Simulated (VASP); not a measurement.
# WSe2 in VASP: single point with PBEsol+D3(BJ)

Aim: the single point of WSe2 with PBEsol+D3(BJ).

All numbers are computed with VASP 6.6.1; they aren't measurements. Logs are shortened: lines on timing, memory, paths and dates and some standing lists are left out, and cuts for length are marked.

## (1) The cell of the first run

The cell holds a sheet with vacuum, 3 atoms: a = 3.240 Å, b = 3.240 Å, c = 30.520 Å, α = 90.00°, β = 90.00°, γ = 120.00°.

## (2) Single point, PBEsol+D3(BJ)

INCAR reads:

```
SYSTEM = WSe2
ALGO = Normal
DIPOL = 0.5 0.5 0.284
EDIFF = 1E-6
ENCUT = 400
GGA = PS
GGA_COMPAT = .False.
IDIPOL = 3
ISIF = 2
ISMEAR = 0
IVDW = 12
LASPH = .True.
LCHARG = .False.
LDIPOL = .True.
LREAL = .False.
LWAVE = .False.
NBANDS = 20
NELM = 120
NELMDL = -8
PREC = Accurate
SIGMA = 0.03
```

KPOINTS reads:

```
k-points
0
Gamma
  12 12 1
  0 0 0
```

POSCAR reads:

```
WSe2
1.0
    3.2404359029      0.0000000000      0.0000000000
   -1.6202179514      2.8062998112      0.0000000000
    0.0000000000      0.0000000000     30.5199999966
Se W
2 1
Direct
    0.6666666667      0.3333333333      0.2293367541
    0.6666666667      0.3333333333      0.3394705854
    0.3333333333      0.6666666667      0.2844036698
```

Potentials or basis: VASP PAW PBE potentials, release 64 (Se, W_sv).

The run is started by

```sh
$ cat potpaw_PBE.64/Se/POTCAR potpaw_PBE.64/W_sv/POTCAR > POTCAR
$ mpirun -np 1 vasp_std > vasp.out
```

OUTCAR:

```text
SYSTEM = WSe2
   EDIFF = 1E-6
   ENCUT = 400
   GGA = PS
   ISIF = 2
   ISMEAR = 0
   IVDW = 12
   LASPH = .True.
   LREAL = .False.
   NELM = 120
   NELMDL = -8
   PREC = Accurate
 IVDW          = 12

 ion  position               nearest neighbor table
   1  0.667  0.333  0.229-   3 2.51   3 2.51   3 2.51
   2  0.667  0.333  0.339-   3 2.51   3 2.51   3 2.51
   3  0.333  0.667  0.284-   2 2.51   2 2.51   2 2.51   1 2.51   1 2.51   1 2.51

  LATTYP: Found a hexagonal cell.
 ALAT       =     3.2404359029
 C/A-ratio  =     9.4184859417

  Lattice vectors:

 A1 = (   3.2404359029,   0.0000000000,   0.0000000000)
 A2 = (  -1.6202179514,   2.8062998112,   0.0000000000)
 A3 = (   0.0000000000,   0.0000000000,  30.5199999966)

Analysis of symmetry for initial positions (statically):
=====================================================================
 Subroutine PRICEL returns:
 Original cell was already a primitive cell.

 Routine SETGRP: Setting up the symmetry group for a
 hexagonal supercell.

 Subroutine GETGRP returns: Found 12 space group operations
 (whereof  6 operations were pure point group operations)
 out of a pool of 24 trial point group operations.

The static configuration has the point symmetry C_3v.
 The point group associated with its full space group is D_3h.

Analysis of symmetry for dynamics (positions and initial velocities):
=====================================================================
 Subroutine PRICEL returns:
 Original cell was already a primitive cell.

 Routine SETGRP: Setting up the symmetry group for a
 hexagonal supercell.

 Subroutine GETGRP returns: Found 12 space group operations
 (whereof  6 operations were pure point group operations)
 out of a pool of 24 trial point group operations.

The dynamic configuration has the point symmetry C_3v.
 The point group associated with its full space group is D_3h.

 Subroutine INISYM returns: Found 12 space group operations
 (whereof  6 operations are pure point group operations),
 and found     1 'primitive' translations

----------------------------------------------------------------------------------------

                                     Primitive cell

  volume of cell :     277.5377

  direct lattice vectors                    reciprocal lattice vectors
     3.240435903  0.000000000  0.000000000     0.308600457  0.178170557  0.000000000
    -1.620217951  2.806299811  0.000000000     0.000000000  0.356341114  0.000000000
     0.000000000  0.000000000 30.519999997     0.000000000  0.000000000  0.032765400

  length of vectors
     3.240435903  3.240435903 30.519999997     0.356341114  0.356341114  0.032765400

  position of ions in fractional coordinates (direct lattice)
     0.666666667  0.333333333  0.229336754
     0.666666667  0.333333333  0.339470585
     0.333333333  0.666666667  0.284403670

  ion indices of the primitive-cell ions
   primitive index   ion index
                 1           1
                 2           2
                 3           3

----------------------------------------------------------------------------------------

 KPOINTS: k-points

Automatic generation of k-mesh.
 Grid dimensions read from file:
 generate k-points for:   12   12    1

 Generating k-lattice:

  Cartesian coordinates                     Fractional coordinates (reciprocal lattice)
     0.025716705  0.014847546  0.000000000     0.083333333  0.000000000  0.000000000
     0.000000000  0.029695093  0.000000000     0.000000000  0.083333333  0.000000000
     0.000000000  0.000000000  0.032765400     0.000000000  0.000000000  1.000000000

  Length of vectors
     0.029695093  0.029695093  0.032765400

  Shift w.r.t. Gamma in fractional coordinates (k-lattice)
     0.000000000  0.000000000  0.000000000

 Subroutine IBZKPT returns following result:
 ===========================================

 Found     19 irreducible k-points:

 Following reciprocal coordinates:
            Coordinates               Weight
  0.000000  0.000000  0.000000      1.000000
  0.083333  0.000000  0.000000      6.000000
  0.166667  0.000000  0.000000      6.000000
  0.250000  0.000000  0.000000      6.000000
  0.333333  0.000000  0.000000      6.000000
  0.416667  0.000000  0.000000      6.000000
[... 11 lines left out ...]
  0.333333  0.250000  0.000000     12.000000
  0.333333  0.333333  0.000000      2.000000
   k-points           NKPTS =     19   k-points in BZ     NKDIM =     19   number of bands    NBANDS=     20
   number of dos      NEDOS =    301   number of ions     NIONS =      3
   total plane-waves  NPLWV = 115200
   dimension x,y,z NGX =    24 NGY =   24 NGZ =  200
   dimension x,y,z NGXF=    48 NGYF=   48 NGZF=  400
   ions per type =               2   1
   NGX,Y,Z   is equivalent  to a cutoff of  12.31, 12.31, 10.89 a.u.
   NGXF,Y,Z  is equivalent  to a cutoff of  24.63, 24.63, 21.79 a.u.
 SYSTEM =  WSe2
   PREC   = accura    normal or accurate (medium, high low for compatibility)
   ISTART =      0    job   : 0-new  1-cont  2-samecut
   ICHARG =      2    charge: 1-file 2-atom 10-const
   ISPIN  =      1    spin polarized calculation?
   LNONCOLLINEAR =      F non collinear calculations
   LSORBIT =      F    spin-orbit coupling
   LASPH  =      T    aspherical Exc in radial PAW
   ENCUT  =  400.0 eV  29.40 Ry    5.42 a.u.   5.28  5.28 49.77*2*pi/ulx,y,z
   NELM   =    120;   NELMIN=  2; NELMDL= -8     # of ELM steps
   EDIFF  = 0.1E-05   stopping-criterion for ELM
   LREAL  =      F    real-space projection
[... 7 lines left out ...]
   TEBEG  =    0.0;   TEEND  =   0.0 temperature during run
   PSTRESS=    0.0 pullay stress
   NELECT =      26.0000    total number of electrons
   NUPDOWN=      -1.0000    fix difference up-down
   EMIN   =  10.00;   EMAX   =-10.00  energy-range for DOS
   EFERMI =   0.00;   METHOD = LEGACY
   ISMEAR =     0;   SIGMA  =   0.03  broadening in eV -4-tet -1-fermi 0-gaus
   EFERMI_NEDOS =   21; number of points for ismear=-14 and -15
   IALGO  =     38    algorithm
   IMIX   =      4    mixing-type and parameters
     AMIX     =   0.40;   BMIX     =  1.00
     AMIX_MAG =   1.60;   BMIX_MAG =  1.00
  volume/ion in A,a.u.               =      92.51       624.31
  Fermi-wavevector in a.u.,A,eV,Ry     =   0.743519  1.405047  7.521575  0.552820
  Thomas-Fermi vector in A             =   1.838653
   LORBIT       =      0    0 simple, 1 ext, 2 COOP (PROOUT), +10 PAW based schemes
   GGA     = PS    functional components
   LHFCALC =     F    Hartree Fock is set to
   AEXX    =    0.0000 exact exchange contribution
   IVDW    =    12    specifies the selected vdW correction
   LEPSILON=     F    determine dielectric tensor
   LRPA    =     F    only Hartree local field effects (RPA)
 non-spin polarized calculation
 Gauss-broadening in eV      SIGMA  =   0.03
  energy-cutoff  :      400.00
  volume of cell :      277.54
 maximum number of plane-waves:      5075
 NGX is ok and might be reduce to    24

 dipolmoment           0.000000      0.000000     -0.000017 electrons x Angstroem

 number of electron      26.0000003 magnetization

 dipolmoment           0.000000      0.000000      0.000003 electrons x Angstroem

 Free energy of the ion-electron system (eV)
  ---------------------------------------------------
  ext. energy  EPLUGINS =         0.00000000
  ---------------------------------------------------
  free energy    TOTEN  =       -23.22463655 eV

  energy without entropy =      -23.22463655  energy(sigma->0) =      -23.22463655

 E-fermi :  -2.5107     XC(G=0):  -2.6920

 val. band max:       -2.7152758202   @ k =   0.3333   0.3333   0.0000
 cond. band min:      -1.0654871807   @ k =   0.1667   0.1667   0.0000
 fundamental gap:      1.6497886395
 Fermi energy:        -2.5107299433

 k-point     1 :       0.0000    0.0000    0.0000
  band No.  band energies     occupation
      1     -76.6227      2.00000
      2     -40.9117      2.00000
      3     -40.7296      2.00000
      4     -40.7296      2.00000
      5     -17.7165      2.00000
      6     -16.4163      2.00000
[... 12 lines left out ...]
     19       2.0777      0.00000
     20       2.4224      0.00000

 k-point     2 :       0.0833    0.0000    0.0000
  band No.  band energies     occupation
      1     -76.6219      2.00000
      2     -40.9081      2.00000
      3     -40.7485      2.00000
      4     -40.7340      2.00000
      5     -17.6041      2.00000
      6     -16.3590      2.00000
[... 12 lines left out ...]
     19       2.2207      0.00000
     20       2.5812      0.00000

 k-point     3 :       0.1667    0.0000    0.0000
  band No.  band energies     occupation
      1     -76.6195      2.00000
      2     -40.8982      2.00000
      3     -40.7997      2.00000
      4     -40.7460      2.00000
      5     -17.2811      2.00000
      6     -16.1947      2.00000
[... 12 lines left out ...]
     19       2.6260      0.00000
     20       2.9893      0.00000

 k-point     4 :       0.2500    0.0000    0.0000
  band No.  band energies     occupation
      1     -76.6162      2.00000
      2     -40.8846      2.00000
      3     -40.8688      2.00000
      4     -40.7623      2.00000
      5     -16.7928      2.00000
      6     -15.9486      2.00000
[... 12 lines left out ...]
     19       3.2560      0.00000
     20       3.6347      0.00000

 k-point     5 :       0.3333    0.0000    0.0000
  band No.  band energies     occupation
      1     -76.6130      2.00000
      2     -40.9372      2.00000
      3     -40.8711      2.00000
      4     -40.7785      2.00000
      5     -16.2256      2.00000
      6     -15.6703      2.00000
[... 12 lines left out ...]
     19       3.9714      0.00000
     20       4.0210      0.00000

 k-point     6 :       0.4167    0.0000    0.0000
  band No.  band energies     occupation
      1     -76.6106      2.00000
      2     -40.9867      2.00000
      3     -40.8611      2.00000
      4     -40.7904      2.00000
      5     -15.7316      2.00000
      6     -15.4394      2.00000
[... 12 lines left out ...]
     19       4.2266      0.00000
     20       4.2794      0.00000

 k-point     7 :       0.5000    0.0000    0.0000
  band No.  band energies     occupation
      1     -76.6097      2.00000
      2     -41.0047      2.00000
      3     -40.8574      2.00000
      4     -40.7947      2.00000
      5     -15.5254      2.00000
      6     -15.3475      2.00000
[... 12 lines left out ...]
     19       4.3709      0.00000
     20       4.4650      0.00000
[... 162 lines left out ...]
 k-point    15 :       0.3333    0.1667    0.0000
  band No.  band energies     occupation
      1     -76.6097      2.00000
      2     -40.9703      2.00000
      3     -40.8575      2.00000
      4     -40.8302      2.00000
      5     -15.5611      2.00000
      6     -15.3418      2.00000
[... 12 lines left out ...]
     19       4.9272      0.00000
     20       5.1693      0.00000

 k-point    16 :       0.4167    0.1667    0.0000
  band No.  band energies     occupation
      1     -76.6089      2.00000
      2     -40.9822      2.00000
      3     -40.8543      2.00000
      4     -40.8377      2.00000
      5     -15.3796      2.00000
      6     -15.2570      2.00000
[... 12 lines left out ...]
     19       5.3743      0.00000
     20       5.6681      0.00000

 k-point    17 :       0.2500    0.2500    0.0000
  band No.  band energies     occupation
      1     -76.6097      2.00000
      2     -40.9540      2.00000
      3     -40.8575      2.00000
      4     -40.8468      2.00000
      5     -15.5727      2.00000
      6     -15.3398      2.00000
[... 12 lines left out ...]
     19       4.7935      0.00000
     20       5.1847      0.00000

 k-point    18 :       0.3333    0.2500    0.0000
  band No.  band energies     occupation
      1     -76.6085      2.00000
      2     -40.9573      2.00000
      3     -40.8745      2.00000
      4     -40.8525      2.00000
      5     -15.2950      2.00000
      6     -15.2024      2.00000
[... 12 lines left out ...]
     19       4.5143      0.00000
     20       5.7747      0.00000

 k-point    19 :       0.3333    0.3333    0.0000
  band No.  band energies     occupation
      1     -76.6081      2.00000
      2     -40.9355      2.00000
      3     -40.9078      2.00000
      4     -40.8507      2.00000
      5     -15.1947      2.00000
      6     -15.1480      2.00000
[... 12 lines left out ...]
     19       3.9111      0.00000
     20       6.0070      0.00000

------------------------ aborting loop because EDIFF is reached ----------------------------------------

 vacuum level on the upper side and lower side of the slab       (xc-potential included)        -0.009        -0.009

 Edisp (eV)   -0.87573

 E8    (eV) :    -0.6110

  FORCE on cell =-STRESS in cart. coord.  units (eV):
  Direction    XX          YY          ZZ          XY          YZ          ZX
  --------------------------------------------------------------------------------------
  -------------------------------------------------------------------------------------
  Total       0.13028     0.13028     0.19112     0.00000    -0.00000     0.00000
  in kB       0.75207     0.75207     1.10333     0.00000    -0.00000     0.00000
  external pressure =        0.87 kB  Pullay stress =        0.00 kB

 VOLUME and BASIS-vectors are now :
 -----------------------------------------------------------------------------
  energy-cutoff  :      400.00
  volume of cell :      277.54
      direct lattice vectors                 reciprocal lattice vectors
     3.240435903  0.000000000  0.000000000     0.308600457  0.178170557  0.000000000
    -1.620217951  2.806299811  0.000000000     0.000000000  0.356341114  0.000000000
     0.000000000  0.000000000 30.519999997     0.000000000  0.000000000  0.032765400

 POSITION                                       TOTAL-FORCE (eV/Angst)
 -----------------------------------------------------------------------------------
      1.62022      0.93543      6.99936         0.000000     -0.000000     -0.065523
      1.62022      0.93543     10.36064         0.000000     -0.000000      0.065523
     -0.00000      1.87087      8.68000        -0.000000      0.000000      0.000000
 -----------------------------------------------------------------------------------
    total drift:                                0.000000     -0.000000      0.000180

  FREE ENERGIE OF THE ION-ELECTRON SYSTEM (eV)
  ---------------------------------------------------
  free  energy   TOTEN  =       -24.1003707894 eV

  energy  without entropy=      -24.1003707894  energy(sigma->0) =      -24.10037079

 vacuum level on the upper side and lower side of the slab         2.384         2.384
```

Run time: 2.7 min. Hardware: 1 thread of Intel Xeon 8481C, shared host; peak memory 0.37 GiB.

What came out:

| Quantity | Value |
| --- | --- |
| Free energy | -24.1004 eV |
| Largest force | 0.066 eV/Å |
| Band gap on the k mesh | 1.65 eV (least direct gap 1.81 eV) |
| Dispersion energy per atom | -0.292 eV |

Forces in eV/Å, atoms in the order of the input:
```
Se   0.000  0.000 -0.066
Se   0.000  0.000  0.066
W    0.000  0.000  0.000
```

Levels at points of the mesh, in eV from the valence-band top:
```
           k point  band 11  band 12  band 13  band 14  band 15  band 16
(0.00, 0.00, 0.00)    -1.10    -1.10    -0.52     3.15     3.15     3.33
(0.50, 0.00, 0.00)    -2.26    -1.05    -0.77     2.65     2.91     3.78
```

Caveat: the PAW data sets were made with another functional, which shifts forces and pressure a little; spin-orbit coupling is left out, which moves the levels of the heavy elements.
